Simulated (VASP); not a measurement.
# Zr9O16: single point with LDA

Zr9O16, a slab with vacuum:

```
CELL_PARAMETERS angstrom
7.20034 0.00000 0.00000
0.00000 5.22516 0.00000
0.00000 0.00000 17.40025
ATOMIC_POSITIONS crystal
Zr 0.00000 0.00000 0.05747
Zr 0.24845 0.50997 0.14718
Zr 0.99940 0.05643 0.26939
Zr 0.21246 0.55516 0.35056
Zr 0.50000 0.00000 0.05747
Zr 0.74904 0.51494 0.14539
Zr 0.48588 0.03113 0.25980
Zr 0.75335 0.56008 0.34076
Zr 0.43059 0.05398 0.43971
O 0.25000 0.30177 0.05747
O 0.25000 0.80177 0.05747
O 0.99879 0.70567 0.14689
O 0.00575 0.19710 0.15620
O 0.25857 0.31734 0.25856
O 0.24277 0.81914 0.25619
O 0.98747 0.78512 0.36037
O 0.98559 0.31320 0.35742
O 0.75000 0.30177 0.05747
O 0.75000 0.80177 0.05747
O 0.49869 0.72455 0.15292
O 0.49524 0.20973 0.15428
O 0.74913 0.32347 0.25135
O 0.74685 0.83738 0.25691
O 0.50577 0.77857 0.37075
O 0.53518 0.28638 0.36731
```

| Property | Result |
| --- | --- |
| Program | VASP 6.6.1 |
| Task | single point |
| Functional | LDA |
| Potentials or basis | VASP PAW LDA potentials, release 64 (Zr_sv, O) |
| Cutoff | 520 eV |
| k mesh | 2 × 2 × 1 |
| Occupations | gaussian, width 0.05 eV |
| Spin | no spin polarisation |

| Property | Result |
| --- | --- |
| Largest force | 3.775 eV/Å |
| Band gap on the k mesh | 0.15 eV (least direct gap 0.16 eV) |

Forces on the atoms (eV/Å):
```
Zr   0.245  0.557  3.726
Zr   0.003  0.047  0.119
Zr  -0.014  0.002 -0.023
Zr   0.094  0.021  0.084
Zr  -0.149  0.732  3.363
Zr  -0.024  0.053  0.108
Zr   0.037  0.006  0.007
Zr  -0.037  0.016  0.132
Zr   0.077 -0.075  0.227
O   -0.082 -1.908 -2.346
O    0.214  1.156 -1.414
O    0.003  0.030  0.022
O   -0.003  0.055  0.028
O    0.005 -0.005 -0.015
O   -0.020  0.013  0.020
O   -0.025  0.060  0.028
O   -0.004  0.012  0.050
O    0.011 -2.160 -2.264
O   -0.362  1.375 -1.642
O   -0.014  0.033  0.036
O    0.014  0.068  0.009
O   -0.015 -0.039 -0.023
O    0.009  0.021 -0.060
O    0.030 -0.119 -0.067
O    0.008  0.049 -0.103
```

Levels at points of the mesh, in eV from the valence-band top:
| k point | band 100 | band 101 | band 102 | band 103 | band 104 | band 105 |
| --- | --- | --- | --- | --- | --- | --- |
| (0.00, 0.00, 0.00) | -2.60 | -0.79 | -0.01 | 0.15 | 0.46 | 0.74 |
| (0.50, 0.00, 0.00) | -2.61 | -0.66 | -0.08 | 0.48 | 0.52 | 0.59 |
| (0.00, 0.50, 0.00) | -3.01 | -0.39 | 0.00 | 0.31 | 0.50 | 0.65 |
| (0.50, 0.50, 0.00) | -3.17 | -0.51 | -0.13 | 0.49 | 0.60 | 0.63 |

Wall time 19 min on 1 thread of Oxide Virtual Turin-like Processor, with other jobs on the host, peak memory 0.55 GiB.

Caveat: the k points lie up to 0.60 Å⁻¹ apart; there is no dipole correction, which matters where the two faces differ.
